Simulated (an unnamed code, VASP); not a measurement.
## One calculation of MoS2, two programs

File INCAR:

```
ALGO     = Normal         # electronic algorithm
EDIFF    = 1E-7           # SCF threshold, eV
ENCUT    = 520            # plane-wave cutoff, eV
GGA      = PS             # functional
ISIF     = 2              # what is computed and relaxed
ISMEAR   = 1              # smearing method
LASPH    = True           # aspherical terms in the spheres
LCHARG   = False          # write CHGCAR
LREAL    = False          # projectors in reciprocal space
LWAVE    = False          # write WAVECAR
NBANDS   = 35             # bands
NELM     = 100            # most SCF steps
PREC     = Accurate       # precision mode
SIGMA    = 0.151          # smearing width, eV
```

The input KPOINTS:

```
k-points
0
Gamma
  12 12 4
```

The input POSCAR:

```
MoS2
1.0
    3.1911171232      0.0000000000      0.0000000000
   -1.5955585616      2.7635884951      0.0000000000
    0.0000000000      0.0000000000     12.7682090313
Mo S
2 4
Direct
    0.3333333333      0.6666666667      0.2500000000
    0.6666666667      0.3333333333      0.7500000000
    0.3333333333      0.6666666667      0.6259932117
    0.6666666667      0.3333333333      0.1259932117
    0.3333333333      0.6666666667      0.8740067883
    0.6666666667      0.3333333333      0.3740067883
```

Input for the unnamed code:

```yaml
crystal:
  lattice:
    - [3.1911171232, 0.0, 0.0]
    - [-1.5955585616, 2.7635884951, 0.0]
    - [0.0, 0.0, 12.7682090313]
  atoms:
    - { symbol: Mo, position: [0.3333333333, 0.6666666667, 0.25] }
    - { symbol: Mo, position: [0.6666666667, 0.3333333333, 0.75] }
    - { symbol: S, position: [0.3333333333, 0.6666666667, 0.6259932117] }
    - { symbol: S, position: [0.6666666667, 0.3333333333, 0.1259932117] }
    - { symbol: S, position: [0.3333333333, 0.6666666667, 0.8740067883] }
    - { symbol: S, position: [0.6666666667, 0.3333333333, 0.3740067883] }
basis:
  ecutwfc: 420
kpoints:
  mp_grid: { grid: [12, 12, 4] }
hamiltonian:
  xc: pbesol
scf:
  occupations: { method: cold, width: 0.2 }
output:
  forces: true
  stress: true
  eigenvalues: true
```

Alike in both runs: task single point; functional PBEsol; k mesh 12 × 12 × 4; no spin polarisation.

```csv
,VASP,unnamed code
version,VASP 6.6.1,unnamed code
potentials or method,"VASP PAW PBE potentials, release 64 (Mo_sv, S)","scalar-relativistic, plane waves, PAW"
plane-wave cutoff (eV),520,420
occupations,"methfessel-paxton of order 1, width 0.151 eV","cold, width 0.2 eV"
valence electrons in the cell,52,52
```

The unnamed code gave:

- gap on the k mesh at the Fermi level (eV): 1.00
- least direct gap on the mesh (eV): 1.63
- pressure (GPa): -6.5
- traceless stress, the component that is largest in VASP (GPa): -0.40
- rms of the force components (eV/Å): 0.347

Q: Which values does VASP return?

A: gap on the k mesh at the Fermi level (eV): 1.01; least direct gap on the mesh (eV): 1.64; pressure (GPa): -6.5; traceless stress, the component that is largest in VASP (GPa): -0.42; rms of the force components (eV/Å): 0.346.

VASP's potentials were made for PBE, not for PBEsol. Atom by atom the forces differ by 0.001 eV/Å (rms over components).

Run times:

- unnamed code: 4.5 s of wall time on 2 threads of an AMD EPYC 7R43 (Zen 3), started by `dft run input.yaml --threads 2 --pin off --max-ram 4096MiB --backend cpu --events-out ev --progress --plain --runs-dir out`.

Each time is that of a single run on a host shared with other jobs, which can slow it. A time includes anything else that the run computed. The unnamed code was a development build.
